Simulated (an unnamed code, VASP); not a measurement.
Zn2GeN2: VASP beside the unnamed code

File INCAR:

```
  PREC = Accurate
  ENCUT = 600
  EDIFF = 1E-7
  ISMEAR = 0
  SIGMA = 0.1
  LREAL = False
  LASPH = True
  NELM = 80
  ALGO = Fast
  ISIF = 3
  LWAVE = False
  LCHARG = False
  GGA = PE
  IBRION = 2
  NSW = 90
  EDIFFG = -0.04
```

The input KPOINTS:

```
Automatic mesh
0
Gamma
  6 6 4
```

POSCAR

```
Zn2GeN2
1.0
    4.0406175400      0.0000000000      0.0000000000
   -2.0203087700      3.4992774300      0.0000000000
    0.0000000000      0.0000000000      5.0850656700
Zn Ge N
2 1 2
Direct
    0.3333333300      0.6666666700      0.0000000000
    0.6666666700      0.3333333300      0.0000000000
    0.0000000000      0.0000000000      0.5000000000
    0.0000000000      0.0000000000      0.1839810800
    0.0000000000      0.0000000000      0.8160189200
```

Input for the unnamed code:

```yaml
crystal:
  lattice:
    - [4.04061754, 0.0, 0.0]
    - [-2.02030877, 3.49927743, 0.0]
    - [0.0, 0.0, 5.08506567]
  atoms:
    - { symbol: Zn, position: [0.33333333, 0.66666667, 0.0] }
    - { symbol: Zn, position: [0.66666667, 0.33333333, 0.0] }
    - { symbol: Ge, position: [0.0, 0.0, 0.5] }
    - { symbol: "N", position: [0.0, 0.0, 0.18398108] }
    - { symbol: "N", position: [0.0, 0.0, 0.81601892] }
basis:
  ecutwfc: 420
kpoints:
  mp_grid: { grid: [6, 6, 4] }
hamiltonian:
  xc: pbe
scf:
  occupations: { method: gaussian, width: 0.1 }
  lower_state_search: "off"
output:
  forces: true
  stress: true
  eigenvalues: true
relax:
  adjacent_minimum: "off"
  f_tol: 0.04
  max_steps: 70
  cell: { stress_tol: 0.4 }
```

Alike in both runs: task relaxation of cell and atoms; functional PBE; k mesh 6 × 6 × 4; occupations gaussian, width 0.1 eV; no spin polarisation.

```csv
,VASP,unnamed code
version,VASP 6.6.1,unnamed code
potentials or method,"VASP PAW PBE potentials, release 64 (Zn, Ge_d, N)","scalar-relativistic, plane waves, PAW"
plane-wave cutoff (eV),600,420
valence electrons in the cell,48,48
```

VASP gave:

- gap on the k mesh at the Fermi level, each at its own relaxed structure (eV): none
- relaxed volume (Å³/atom): 17.84
- relaxed length of the cell vector where the two differ most in proportion (Å): 6.083

Q: What did the unnamed code give for the same quantities?

A: gap on the k mesh at the Fermi level, each at its own relaxed structure (eV): none; relaxed volume (Å³/atom): 17.82; relaxed length of the cell vector where the two differ most in proportion (Å): 6.095.

A gap of «none» marks a metal or a gap that the smearing closes.

Noted on VASP's run: the volume moved by over 15 %.

How long it took:

- unnamed code: 72 s of wall time on 1 thread of an Intel Xeon at 2.5 GHz (Skylake/Cascade Lake), started by `dft run input.yaml --threads 1 --pin off --max-ram 2560MiB --backend cpu --events-out ev --progress --plain --runs-dir out`.

Each run was timed once on a shared host, so it is rough. The unnamed code's time covers its whole relaxation, of 11 steps. The unnamed code was a development build. These times show the scale of the cost.
